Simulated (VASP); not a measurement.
# Si8BO16 (a cell with a defect) in VASP: single point with PBE+D3(BJ)

Aim: the single point of Si8BO16 (a cell with a defect) with PBE+D3(BJ).

Everything below comes from runs of VASP 6.6.1. Logs are shortened: lines on timing, memory, paths and dates and some standing lists are left out, and cuts for length are marked.

## (1) The cell of the first run

The cell holds a defect, 25 atoms: a = 5.889 Å, b = 5.889 Å, c = 5.327 Å, α = 90.00°, β = 90.00°, γ = 90.00°.

## (2) Single point, PBE+D3(BJ), collinear spin

Input file INCAR:

```
ALGO     = Normal         # electronic algorithm
EDIFF    = 1E-6           # SCF threshold, eV
ENCUT    = 520            # plane-wave cutoff, eV
GGA      = PE             # functional
ISIF     = 2              # what is computed and relaxed
ISMEAR   = 0              # smearing method
ISPIN    = 2              # spin polarisation
IVDW     = 12             # dispersion correction
LASPH    = True           # aspherical terms in the spheres
LCHARG   = True           # write CHGCAR
LELF     = True           # ELF
LORBIT   = 11             # projections on sites
LREAL    = Auto         
LVHAR    = True         
LWAVE    = False          # write WAVECAR
MAGMOM   = 0 0 0 0 0 0 0 0 0 0 0 0 0 0 0 0 0 0 0 0 0 0 0 0 1 # initial moments
NBANDS   = 88             # bands
NELM     = 150            # most SCF steps
PREC     = Accurate       # precision mode
SIGMA    = 0.05           # smearing width, eV
```

Input file KPOINTS:

```
k-points
0
Gamma
  2 2 2
```

Input file POSCAR:

```
Si8BO16
1.0
   -4.1642000000     -4.1642000000      0.0000000000
    4.1642000000     -4.1642000000      0.0000000000
    0.0000000000      0.0000000000      5.3272000000
Si O B
8 16 1
Direct
    0.5186020868      0.4914399586      0.0037548403
   -0.0102266843      0.4971069324      0.2535856253
    0.4961190124      0.4917987623      0.4869920504
    0.1023704114      0.5565694906      0.7622476852
   -0.0104848537     -0.0024986469      0.0018812677
    0.4910193159     -0.0090913402      0.2487406789
   -0.0066733727     -0.0044521947      0.4904939026
    0.4886683060     -0.0014217308      0.7477243161
    0.2114877547      0.5090423624      0.0340920519
   -0.0052481939      0.1941763746      0.2431801124
    0.7878519489      0.5373968865      0.0550430035
   -0.0041933531      0.8068208641      0.2546756345
    0.2018975652      0.5066117543      0.4766513338
   -0.0192467200      0.1685429301      0.7390235039
    0.7834935287      0.4651097006      0.4856314557
    0.0036314201      0.8115522186      0.7485001642
    0.6857187579     -0.0062697376     -0.0045109715
    0.4935005673      0.6976721921      0.2577000362
    0.2947474193     -0.0082191101     -0.0018222395
    0.4895415048      0.2911976692      0.2437583711
    0.6862996105     -0.0051478604      0.5005257030
    0.4811553572      0.6854973891      0.7478541021
    0.2962274463     -0.0038371860      0.4975265696
    0.4578858081      0.2998372918      0.7463130219
    0.8594730561      0.3813487294      0.7262666808
```

Potentials or basis: VASP PAW PBE potentials, release 64 (Si, O, B).

Run with:

```
$ cat potpaw_PBE.64/Si/POTCAR potpaw_PBE.64/O/POTCAR potpaw_PBE.64/B/POTCAR > POTCAR
$ mpirun -np 1 vasp_std > vasp.out
```

OUTCAR:

```text
EDIFF = 1E-6
   ENCUT = 520
   GGA = PE
   ISIF = 2
   ISMEAR = 0
   ISPIN = 2
   IVDW = 12
   LASPH = True
   LORBIT = 11
   LREAL = Auto
   NELM = 150
   PREC = Accurate
 IVDW          = 12

 ion  position               nearest neighbor table
   1  0.519  0.491  0.004-  11 1.63  20 1.75  22 1.79  24 1.81   9 1.82  18 1.82  25 2.58   3 2.58
                             3 2.76   4 2.79   2 3.08
   2  0.990  0.497  0.254-  11 1.61  13 1.73  15 1.74   9 1.75  10 1.79  12 1.82   4 2.72   4 2.81
                             1 3.08
   3  0.496  0.492  0.487-  15 1.70  18 1.72  13 1.74  20 1.75  24 1.80  22 1.80  25 2.57   1 2.58
                             1 2.76   4 2.77
   4  0.102  0.557  0.762-   9 1.61  16 1.61  13 1.66  25 1.77  22 2.36  14 2.40  11 2.42  15 2.45
                             2 2.72   3 2.77   1 2.79   2 2.81   5 2.97   7 3.03
   5  0.990  0.998  0.002-  14 1.73  10 1.73  16 1.74  12 1.75  17 1.79  19 1.80   7 2.60   7 2.72
                             4 2.97
   6  0.491  0.991  0.249-  18 1.73  23 1.75  19 1.77  21 1.77  20 1.77  17 1.77   8 2.66   8 2.67

   7  0.993  0.996  0.490-  14 1.67  12 1.68  16 1.75  10 1.76  23 1.78  21 1.81   5 2.60   5 2.72
                             4 3.03
   8  0.489  0.999  0.748-  23 1.75  19 1.76  21 1.76  17 1.76  24 1.78  22 1.84   6 2.66   6 2.67

   9  0.211  0.509  0.034-   4 1.61   2 1.75   1 1.82
  10  0.995  0.194  0.243-   5 1.73   7 1.76   2 1.79
  11  0.788  0.537  0.055-   2 1.61   1 1.63  25 2.02   4 2.42
  12  0.996  0.807  0.255-   7 1.68   5 1.75   2 1.82
  13  0.202  0.507  0.477-   4 1.66   2 1.73   3 1.74
  14  0.981  0.169  0.739-  25 1.44   7 1.67   5 1.73   4 2.40
  15  0.783  0.465  0.486-  25 1.44   3 1.70   2 1.74   4 2.45
  16  0.004  0.812  0.749-   4 1.61   5 1.74   7 1.75
  17  0.686  0.994  0.995-   8 1.76   6 1.77   5 1.79
  18  0.494  0.698  0.258-   3 1.72   6 1.73   1 1.82
  19  0.295  0.992  0.998-   8 1.76   6 1.77   5 1.80
  20  0.490  0.291  0.244-   1 1.75   3 1.75   6 1.77
  21  0.686  0.995  0.501-   8 1.76   6 1.77   7 1.81
  22  0.481  0.685  0.748-   1 1.79   3 1.80   8 1.84   4 2.36
  23  0.296  0.996  0.498-   8 1.75   6 1.75   7 1.78
  24  0.458  0.300  0.746-   8 1.78   3 1.80   1 1.81
  25  0.859  0.381  0.726-  14 1.44  15 1.44   4 1.77  11 2.02   3 2.57   1 2.58

  LATTYP: Found a simple tetragonal cell.
 ALAT       =     5.8890681164
 C/A-ratio  =     0.9045913368

  Lattice vectors:

 A1 = (  -4.1642000000,  -4.1642000000,   0.0000000000)
 A2 = (   4.1642000000,  -4.1642000000,   0.0000000000)
 A3 = (   0.0000000000,   0.0000000000,   5.3272000000)

Analysis of symmetry for initial positions (statically):
=====================================================================
 Subroutine PRICEL returns:
 Original cell was already a primitive cell.

[... 209 lines left out ...]
  free energy    TOTEN  =      -180.62722050 eV

  energy without entropy =     -180.62722050  energy(sigma->0) =     -180.62722050

 E-fermi :  13.9962     XC(G=0): -12.4850

 val. band max:       13.7815360377   @ k =   0.5000   0.5000   0.5000
 cond. band min:      14.3301280354   @ k =   0.0000   0.0000   0.0000
 fundamental gap:      0.5485919977
 Fermi energy:        13.9962048987

 spin component 1

 k-point     1 :       0.0000    0.0000    0.0000
  band No.  band energies     occupation
      1     -14.3500      1.00000
      2     -12.8633      1.00000
      3     -12.2127      1.00000
      4     -11.8659      1.00000
      5     -11.6969      1.00000
      6     -11.3334      1.00000
[... 629 lines left out ...]
     76      18.6196      0.00000
     77      18.7393      0.00000
 Fermi energy:        13.9962048987

 spin component 2

 k-point     1 :       0.0000    0.0000    0.0000
  band No.  band energies     occupation
      1     -14.3253      1.00000
      2     -12.8404      1.00000
      3     -12.2001      1.00000
      4     -11.8494      1.00000
      5     -11.6563      1.00000
      6     -11.3073      1.00000
[... 629 lines left out ...]
     76      18.7537      0.00000
     77      18.9092      0.00000
 [bands above 77 left out]

------------------------ aborting loop because EDIFF is reached ----------------------------------------

 Edisp (eV)   -6.26027

 E8    (eV) :    -2.1495

  FORCE on cell =-STRESS in cart. coord.  units (eV):
  Direction    XX          YY          ZZ          XY          YZ          ZX
  --------------------------------------------------------------------------------------
  -------------------------------------------------------------------------------------
  Total      34.40870    41.20259    44.53624    -3.37824    -6.82642     3.86866
  in kB     298.39170   357.30814   386.21749   -29.29602   -59.19860    33.54893
  external pressure =      347.31 kB  Pullay stress =        0.00 kB

 VOLUME and BASIS-vectors are now :
 -----------------------------------------------------------------------------
  energy-cutoff  :      520.00
  volume of cell :      184.75
      direct lattice vectors                 reciprocal lattice vectors
    -4.164200000 -4.164200000  0.000000000    -0.120071082 -0.120071082  0.000000000
     4.164200000 -4.164200000  0.000000000     0.120071082 -0.120071082  0.000000000
     0.000000000  0.000000000  5.327200000     0.000000000  0.000000000  0.187715873

 POSITION                                       TOTAL-FORCE (eV/Angst)
 -----------------------------------------------------------------------------------
     -0.11311     -4.20602      0.02000         0.026637      0.024750      0.003217
     -2.05156     -6.19167      1.35090        -0.026328     -0.034772      0.018866
     -0.01799     -4.11389      2.59430         0.005358      0.006531     -0.024316
      1.89138     -2.74396      4.06065         0.031513      0.069115     -0.005879
      0.03326     -8.27433      0.01002        -0.007187     -0.000356     -0.019903
      2.08164     -6.17104      1.32509         0.002693      0.000861     -0.005783
[... 17 lines left out ...]
     -0.65815     -3.15531      3.97576         0.009029     -0.019585      0.003660
     -1.99101     -5.16703      3.86897         0.026923      0.007014      0.052048
 -----------------------------------------------------------------------------------
    total drift:                               -0.013848     -0.009224     -0.007497

  FREE ENERGIE OF THE ION-ELECTRON SYSTEM (eV)
  ---------------------------------------------------
  free  energy   TOTEN  =      -186.8874920935 eV

  energy  without entropy=     -186.8874920935  energy(sigma->0) =     -186.88749209

 total charge

# of ion       s       p       d       tot
------------------------------------------
    1        0.595   0.900   0.000   1.494
    2        0.600   0.938   0.000   1.539
    3        0.603   0.925   0.000   1.529
    4        0.780   1.103   0.000   1.883
    5        0.593   0.905   0.000   1.498
    6        0.591   0.903   0.000   1.494
[... 17 lines left out ...]
   24        1.562   3.660   0.000   5.222
   25        0.736   1.485   0.000   2.222
--------------------------------------------------
tot         30.628  68.609   0.000  99.237

 magnetization (x)

# of ion       s       p       d       tot
------------------------------------------
    1       -0.001   0.001   0.000  -0.000
    2        0.007   0.008   0.000   0.016
    3        0.002  -0.000   0.000   0.002
    4       -0.003  -0.000   0.000  -0.003
    5        0.003   0.001   0.000   0.004
    6        0.000   0.001   0.000   0.001
[... 17 lines left out ...]
   24        0.008   0.047   0.000   0.055
   25        0.110   0.282   0.000   0.393
--------------------------------------------------
tot          0.159   0.486   0.000   0.645
```

stdout:

```text
POSCAR found type information on POSCAR SiO B
 POSCAR found :  3 types and      25 ions
 scaLAPACK will be used
 LDA part: xc-table for (Slater+PW92), standard interpolation
 POSCAR, INCAR and KPOINTS ok, starting setup
 FFT: planning ... GRIDC
 FFT: planning ... GRID_SOFT
 FFT: planning ... GRID
 WAVECAR not read
 entering main loop
```

Run time: 8.8 min. Hardware: 1 thread of Intel Xeon Platinum 8259CL at 2.50GHz (Skylake/Cascade Lake), shared host; peak memory 0.45 GiB.

What came out:

```yaml
Free_energy: -186.8875 eV
Pressure: 34.7 GPa
Largest_force: 0.076 eV/Å
Band_gap_on_the_k_mesh: 0.55 eV
Net_moment: 1.00 μB per cell
Site_moments: Si -0.00, +0.02, +0.00, +0.01 (each value once); O -0.00, +0.00, +0.13, +0.02, +0.01, +0.06 (each value once); B +0.39 μB
Valence_electrons_inside_the_program's_atomic_spheres: Si 1.49, 1.54, 1.53, 1.88, 1.50, 1.47 (each value once); O 5.32, 5.26, 5.33, 5.29, 5.34, 5.31, 5.35, 5.25, 5.28, 5.21, 5.27, 5.22 (each value once); B 2.22
Dispersion_energy_per_atom: -0.250 eV
```

Forces in eV/Å, atoms in the order of the input:
```
Si   0.027  0.025  0.003
Si  -0.026 -0.035  0.019
Si   0.005  0.007 -0.024
Si   0.032  0.069 -0.006
Si  -0.007  0.000 -0.020
Si   0.003  0.001 -0.006
Si  -0.002 -0.007  0.026
Si  -0.005  0.006  0.003
O   -0.034 -0.037  0.036
O    0.015 -0.013  0.008
O    0.010  0.007 -0.026
O   -0.025  0.030 -0.012
O   -0.012 -0.019 -0.020
O   -0.005  0.021  0.014
O    0.009 -0.016 -0.028
O   -0.008 -0.032 -0.011
O   -0.003 -0.010  0.000
O    0.016 -0.017 -0.006
O    0.003  0.005  0.004
O   -0.020  0.024 -0.001
O   -0.014 -0.012  0.000
O    0.000  0.010 -0.004
O    0.007  0.007 -0.004
O    0.009 -0.020  0.004
B    0.027  0.007  0.052
```

Caveat: the k points lie up to 0.59 Å⁻¹ apart.
